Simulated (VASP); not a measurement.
# CoSi2 (P1) in VASP: single point with PBE

Aim: the single point of CoSi2 with PBE.

Program: VASP 6.6.1. These are calculated values, not measurements. Logs are shortened: lines on timing, memory, paths and dates and some standing lists are left out, and cuts for length are marked.

### Step 1. The cell of the first run

The typed cell holds 6 atoms: a = 3.790 Å, b = 3.790 Å, c = 6.564 Å, α = 73.22°, β = 73.22°, γ = 60.00°.

### Step 2. Single point, PBE (atom 6 moved 0.06 Å)

Input file INCAR:

```
  PREC = Accurate
  ENCUT = 520
  EDIFF = 1E-6
  ISMEAR = 0
  SIGMA = 0.15
  LREAL = F
  LASPH = T
  NELM = 80
  ALGO = Fast
  ISIF = 2
  LWAVE = F
  LCHARG = F
  GGA = PE
  NBANDS = 26
```

Input file KPOINTS:

```
Automatic mesh
0
Gamma
  12 12 10
```

Input file POSCAR:

```
CoSi2
1.0
    0.0000000000     -2.6799390597     -2.6799390597
   -2.6799390597      0.0000000000     -2.6799390597
    2.6799390597      2.6799390597     -5.3598781194
Co Si
2 4
Direct
   -0.0023945614      0.0024206734     -0.0006274362
    0.4976054386      0.5024206734      0.4993725638
    0.1226054386      0.1274206734      0.6243725638
    0.6226054386      0.6274206734      0.1243725638
    0.3726054386      0.3774206734      0.8743725638
    0.8869728070      0.8628966329      0.3781371811
```

Potentials or basis: VASP PAW PBE potentials, release 64 (Co, Si).

Command:

```bash
$ cat potpaw_PBE.64/Co/POTCAR potpaw_PBE.64/Si/POTCAR > POTCAR
$ mpirun -np 1 vasp_std > vasp.out
```

OUTCAR:

```text
PREC = Accurate
   ENCUT = 520
   EDIFF = 1E-6
   ISMEAR = 0
   LREAL = F
   LASPH = T
   NELM = 80
   ISIF = 2
   GGA = PE

 ion  position               nearest neighbor table
   1  0.998  0.002  0.999-   3 2.32   4 2.32   5 2.32   4 2.32   4 2.32   5 2.32   5 2.32   6 2.34

   2  0.498  0.502  0.499-   6 2.26   4 2.32   5 2.32   3 2.32   3 2.32   3 2.32   6 2.32   6 2.35

   3  0.123  0.127  0.624-   1 2.32   2 2.32   2 2.32   2 2.32   6 2.63   6 2.66   5 2.68   5 2.68
                             5 2.68   6 2.71
   4  0.623  0.627  0.124-   1 2.32   2 2.32   1 2.32   1 2.32   6 2.65   5 2.68   5 2.68   5 2.68
                             6 2.70   6 2.73
   5  0.373  0.377  0.874-   1 2.32   2 2.32   1 2.32   1 2.32   3 2.68   3 2.68   3 2.68   4 2.68
                             4 2.68   4 2.68
   6  0.887  0.863  0.378-   2 2.26   2 2.32   1 2.34   2 2.35   3 2.63   4 2.65   3 2.66   4 2.70
                             3 2.71   4 2.73

  LATTYP: Found a trigonal (rhomboedric) cell.
 ALAT       =     6.5644832380
 COS(alpha) =     0.8333333333

  Lattice vectors:

 A1 = (   2.6799390597,   5.3598781194,  -2.6799390597)
 A2 = (   5.3598781194,   2.6799390597,  -2.6799390597)
 A3 = (   2.6799390597,   2.6799390597,  -5.3598781194)

Analysis of symmetry for initial positions (statically):
=====================================================================
 Subroutine PRICEL returns:
 Original cell was already a primitive cell.

 Routine SETGRP: Setting up the symmetry group for a
 trigonal (rhombohedral) supercell.

 Subroutine GETGRP returns: Found  1 space group operations
 (whereof  1 operations were pure point group operations)
 out of a pool of 12 trial point group operations.

The static configuration has the point symmetry C_1 .

Analysis of symmetry for dynamics (positions and initial velocities):
=====================================================================
 Subroutine PRICEL returns:
 Original cell was already a primitive cell.

 Routine SETGRP: Setting up the symmetry group for a
 trigonal (rhombohedral) supercell.

 Subroutine GETGRP returns: Found  1 space group operations
 (whereof  1 operations were pure point group operations)
 out of a pool of 12 trial point group operations.

The dynamic configuration has the point symmetry C_1 .

 Subroutine INISYM returns: Found  1 space group operations
 (whereof  1 operations are pure point group operations),
 and found     1 'primitive' translations

----------------------------------------------------------------------------------------

                                     Primitive cell

  volume of cell :      76.9901

  direct lattice vectors                    reciprocal lattice vectors
     0.000000000 -2.679939060 -2.679939060     0.093285703 -0.279857110 -0.093285703
    -2.679939060  0.000000000 -2.679939060    -0.279857110  0.093285703 -0.093285703
     2.679939060  2.679939060 -5.359878119     0.093285703  0.093285703 -0.093285703

  length of vectors
     3.790006165  3.790006165  6.564483238     0.309393676  0.309393676  0.161575578

  position of ions in fractional coordinates (direct lattice)
     0.997605439  0.002420673  0.999372564
     0.497605439  0.502420673  0.499372564
     0.122605439  0.127420673  0.624372564
     0.622605439  0.627420673  0.124372564
     0.372605439  0.377420673  0.874372564
     0.886972807  0.862896633  0.378137181

  ion indices of the primitive-cell ions
   primitive index   ion index
                 1           1
                 2           2
                 3           3
                 4           4
                 5           5
                 6           6

----------------------------------------------------------------------------------------

 KPOINTS: Automatic mesh

Automatic generation of k-mesh.
 Grid dimensions read from file:
 generate k-points for:   12   12   10

 Generating k-lattice:

  Cartesian coordinates                     Fractional coordinates (reciprocal lattice)
     0.007773809 -0.023321426 -0.007773809     0.083333333  0.000000000 -0.000000000
    -0.023321426  0.007773809 -0.007773809     0.000000000  0.083333333 -0.000000000
     0.009328570  0.009328570 -0.009328570     0.000000000  0.000000000  0.100000000

  Length of vectors
     0.025782806  0.025782806  0.016157558

  Shift w.r.t. Gamma in fractional coordinates (k-lattice)
     0.000000000  0.000000000  0.000000000

 -----------------------------------------------------------------------------
|                                                                             |
|           W    W    AA    RRRRR   N    N  II  N    N   GGGG   !!!           |
|           W    W   A  A   R    R  NN   N  II  NN   N  G    G  !!!           |
|           W    W  A    A  R    R  N N  N  II  N N  N  G       !!!           |
|           W WW W  AAAAAA  RRRRR   N  N N  II  N  N N  G  GGG   !            |
|           WW  WW  A    A  R   R   N   NN  II  N   NN  G    G                |
|           W    W  A    A  R    R  N    N  II  N    N   GGGG   !!!           |
|                                                                             |
|     Your reciprocal lattice and k-lattice belong to different lattice       |
|     classes:                                                                |
|                                                                             |
|        The reciprocal lattice is rhombohedral (trigonal),                   |
|        whereas your k-lattice is base-centered monoclinic.                  |
|                                                                             |
|     Results are often still useful ...                                      |
|                                                                             |
 -----------------------------------------------------------------------------

 WARNING: IBZKPT: internal override: KBLOWUP is changed to .FALSE.
      ... skipping the blow-up phase ...

 Subroutine IBZKPT returns following result:
 ===========================================

 Found    724 irreducible k-points:

 Following reciprocal coordinates:
            Coordinates               Weight
  0.000000  0.000000  0.000000      1.000000
  0.083333  0.000000  0.000000      2.000000
  0.166667  0.000000  0.000000      2.000000
  0.250000  0.000000  0.000000      2.000000
  0.333333  0.000000  0.000000      2.000000
  0.416667  0.000000  0.000000      2.000000
[... 16 lines left out ...]
  0.250000  0.166667  0.000000      2.000000
  0.333333  0.166667  0.000000      2.000000
 [... further k-points ...]
   k-points           NKPTS =    724   k-points in BZ     NKDIM =    724   number of bands    NBANDS=     26
   number of dos      NEDOS =    301   number of ions     NIONS =      6
   total plane-waves  NPLWV =  39200
   dimension x,y,z NGX =    28 NGY =   28 NGZ =   50
   dimension x,y,z NGXF=    56 NGYF=   56 NGZF=  100
   ions per type =               2   4
   NGX,Y,Z   is equivalent  to a cutoff of  12.28, 12.28, 12.66 a.u.
   NGXF,Y,Z  is equivalent  to a cutoff of  24.56, 24.56, 25.33 a.u.
 SYSTEM =  unknown system
   PREC   = accura    normal or accurate (medium, high low for compatibility)
   ISTART =      0    job   : 0-new  1-cont  2-samecut
   ICHARG =      2    charge: 1-file 2-atom 10-const
   ISPIN  =      1    spin polarized calculation?
   LNONCOLLINEAR =      F non collinear calculations
   LSORBIT =      F    spin-orbit coupling
   LASPH  =      T    aspherical Exc in radial PAW
   ENCUT  =  520.0 eV  38.22 Ry    6.18 a.u.   7.05  7.05 12.21*2*pi/ulx,y,z
   NELM   =     80;   NELMIN=  2; NELMDL= -5     # of ELM steps
   EDIFF  = 0.1E-05   stopping-criterion for ELM
   LREAL  =      F    real-space projection
   EDIFFG = 0.1E-04   stopping-criterion for IOM
   NSW    =      0    number of steps for IOM
   IBRION =     -1    ionic relax: 0-MD 1-quasi-New 2-CG
   NFREE  =      0    steps in history (QN), initial steepest desc. (CG)
   ISIF   =      2    stress and relaxation
   ISYM   =      2    0-nonsym 1-usesym 2-fastsym
   POTIM  = 0.5000    time-step for ionic-motion
   TEBEG  =    0.0;   TEEND  =   0.0 temperature during run
   PSTRESS=    0.0 pullay stress
   NELECT =      34.0000    total number of electrons
   NUPDOWN=      -1.0000    fix difference up-down
   EMIN   =  10.00;   EMAX   =-10.00  energy-range for DOS
   EFERMI =   0.00;   METHOD = LEGACY
   ISMEAR =     0;   SIGMA  =   0.15  broadening in eV -4-tet -1-fermi 0-gaus
   EFERMI_NEDOS =   21; number of points for ismear=-14 and -15
   IALGO  =     68    algorithm
   IMIX   =      4    mixing-type and parameters
     AMIX     =   0.40;   BMIX     =  1.00
     AMIX_MAG =   1.60;   BMIX_MAG =  1.00
  volume/ion in A,a.u.               =      12.83        86.59
  Fermi-wavevector in a.u.,A,eV,Ry     =   1.246684  2.355890 21.146444  1.554220
  Thomas-Fermi vector in A             =   2.380850
   LORBIT       =      0    0 simple, 1 ext, 2 COOP (PROOUT), +10 PAW based schemes
   GGA     = PE    functional components
   LHFCALC =     F    Hartree Fock is set to
   AEXX    =    0.0000 exact exchange contribution
   IVDW    =     0    specifies the selected vdW correction
   LEPSILON=     F    determine dielectric tensor
   LRPA    =     F    only Hartree local field effects (RPA)
 non-spin polarized calculation
 RMM-DIIS sequential band-by-band and
 Gauss-broadening in eV      SIGMA  =   0.15
  energy-cutoff  :      520.00
  volume of cell :       76.99
 maximum number of plane-waves:      2093
   NGX = 15   NGY = 15   NGZ = 25

 number of electron      33.9999996 magnetization

 Free energy of the ion-electron system (eV)
  ---------------------------------------------------
  ext. energy  EPLUGINS =         0.00000000
  ---------------------------------------------------
  free energy    TOTEN  =       -38.58418034 eV

  energy without entropy =      -38.56166455  energy(sigma->0) =      -38.57292244

 E-fermi :  10.0462     XC(G=0): -11.7360

 val. band max:       10.0417544639   @ k =   0.2500   0.2500   0.4000
 cond. band min:      10.0480599760   @ k =   0.4167   0.0000   0.3000
 fundamental gap:      0.0063055122
 Fermi energy:        10.0462093282

 k-point     1 :       0.0000    0.0000    0.0000
  band No.  band energies     occupation
      1      -3.0462      2.00000
      2       0.2354      2.00000
      3       0.8494      2.00000
      4       5.9758      2.00000
      5       5.9913      2.00000
      6       6.0076      2.00000
[... 18 lines left out ...]
     25      13.5716      0.00000
     26      14.3885      0.00000

 k-point     2 :       0.0833    0.0000    0.0000
  band No.  band energies     occupation
      1      -2.9495      2.00000
      2       0.2762      2.00000
      3       0.9689      2.00000
      4       5.7716      2.00000
      5       6.0080      2.00000
      6       6.0261      2.00000
[... 18 lines left out ...]
     25      14.8656      0.00000
     26      15.0083      0.00000

 k-point     3 :       0.1667    0.0000    0.0000
  band No.  band energies     occupation
      1      -2.6608      2.00000
      2       0.4199      2.00000
      3       1.2904      2.00000
      4       5.2389      2.00000
      5       5.6291      2.00000
      6       6.0503      2.00000
[... 18 lines left out ...]
     25      15.4891      0.00000
     26      15.7952      0.00000

 k-point     4 :       0.2500    0.0000    0.0000
  band No.  band energies     occupation
      1      -2.1848      2.00000
      2       0.6932      2.00000
      3       1.7098      2.00000
      4       4.5339      2.00000
      5       4.6394      2.00000
      6       6.1127      2.00000
[... 18 lines left out ...]
     25      15.8626      0.00000
     26      15.9785      0.00000
[... 496 lines left out ...]
      1      -2.6271      2.00000
      2       0.1165      2.00000
      3       1.6314      2.00000
      4       5.0279      2.00000
      5       5.8276      2.00000
      6       6.1255      2.00000
[... 18 lines left out ...]
     25      15.2152      0.00000
     26      15.6204      0.00000

 k-point    23 :       0.2500    0.1667    0.0000
  band No.  band energies     occupation
      1      -2.3239      2.00000
      2       0.2137      2.00000
      3       1.9880      2.00000
      4       4.5470      2.00000
      5       5.4561      2.00000
      6       5.9486      2.00000
[... 18 lines left out ...]
     25      15.6786      0.00000
     26      16.1277      0.00000

 k-point    24 :       0.3333    0.1667    0.0000
  band No.  band energies     occupation
      1      -1.8358      2.00000
      2       0.4716      2.00000
      3       2.3354      2.00000
      4       4.0263      2.00000
      5       4.8672      2.00000
      6       5.2877      2.00000
[... 18 lines left out ...]
     25      15.8570      0.00000
     26      16.5492      0.00000

 [... further k-points ...]

------------------------ aborting loop because EDIFF is reached ----------------------------------------

  FORCE on cell =-STRESS in cart. coord.  units (eV):
  Direction    XX          YY          ZZ          XY          YZ          ZX
  --------------------------------------------------------------------------------------
  -------------------------------------------------------------------------------------
  Total        0.1605109      0.1512669      0.1420527     -0.2154104      0.4611030     -0.2626942
  in kB        3.3402599      3.1478914      2.9561432     -4.4827288      9.5956361     -5.4667132
  external PRESSURE =       3.1480982 kB  Pullay stress =       0.0000000 kB

 VOLUME and BASIS-vectors are now :
 -----------------------------------------------------------------------------
  energy-cutoff  :      520.00
  volume of cell :       76.99
      direct lattice vectors                 reciprocal lattice vectors
     0.000000000 -2.679939060 -2.679939060     0.093285703 -0.279857110 -0.093285703
    -2.679939060  0.000000000 -2.679939060    -0.279857110  0.093285703 -0.093285703
     2.679939060  2.679939060 -5.359878119     0.093285703  0.093285703 -0.093285703

 POSITION                                       TOTAL-FORCE (eV/Angst)
 -----------------------------------------------------------------------------------
      2.67177      0.00474     -8.03652         0.047241      0.040205     -0.044149
     -0.00817      0.00474     -5.35659         0.251665     -0.227804     -0.101668
      1.33180      1.34471     -4.01662         0.079362     -0.044051     -0.024514
     -1.34814     -1.33523     -4.01662         0.035790     -0.040026     -0.010317
      1.33180      1.34471     -6.69655         0.050528      0.007258     -0.036638
     -1.29913     -1.36365     -6.71631        -0.464587      0.264419      0.217286
 -----------------------------------------------------------------------------------
    total drift:                                0.000044     -0.000205      0.000131

  FREE ENERGIE OF THE ION-ELECTRON SYSTEM (eV)
  ---------------------------------------------------
  free  energy   TOTEN  =       -38.5841803370 eV

  energy  without entropy=      -38.5616645501  energy(sigma->0) =      -38.57292244
```

Run time: 35 min. Hardware: 1 thread of Oxide Virtual Turin-like, shared host; peak memory 1.1 GiB.

What came out:

- Free energy: -38.5842 eV
- Pressure: 0.3 GPa
- Largest force: 0.577 eV/Å
- Band gap on the k mesh: zero (bands 17 and 18 overlap by 3.44 eV)

Forces in eV/Å, atoms in the order of the input:
```
Co   0.047  0.040 -0.044
Co   0.252 -0.228 -0.102
Si   0.079 -0.044 -0.025
Si   0.036 -0.040 -0.010
Si   0.051  0.007 -0.037
Si  -0.465  0.264  0.217
```

Caveat: the cell differs from its parent crystal (atom 6 moved 0.06 Å); the run has no spin polarisation.
